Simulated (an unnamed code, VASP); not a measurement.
## Two plane-wave programs on SnSe

```
Sn Se
1.0
     0.00000    3.31995    3.31995
     3.31995    0.00000    3.31995
     3.31995    3.31995    0.00000
Sn Se
1 1
Direct
  0.00000 0.00000 0.00000
  0.25000 0.25000 0.25000
```

Alike in both runs: task single point; functional PBE; k mesh 6 × 6 × 6; occupations fermi-dirac, width 0.02 eV; no spin polarisation.

|  | VASP | unnamed code |
| --- | --- | --- |
| version | VASP 6.6.1 | unnamed code |
| potentials or method | VASP PAW PBE potentials, release 64 (Sn_d, Se) | plane waves, PAW |
| plane-wave cutoff (eV) | 520 | 420 |
| valence electrons in the cell | 20 | 30 |

|  | VASP | unnamed code | unnamed code less VASP |
| --- | --- | --- | --- |
| pressure (GPa) | 2.1 | 2.1 | -0.01 |

VASP's potentials hold 20 valence electrons a cell and the unnamed code's 30, so a difference there can come from the potentials and not from the codes.

How long it took:

- unnamed code: 1.1 s of wall time on 2 threads of an Arm Neoverse V2, started by `dft run input.yaml --threads 2 --pin off --max-ram 2764MiB --backend cpu --events-out ev --progress --plain --runs-dir out`.

Each run was timed once on a host shared with other jobs, which can slow it. A run may also have computed things that aren't shown. The unnamed code was a development build. These times show the scale of the cost.
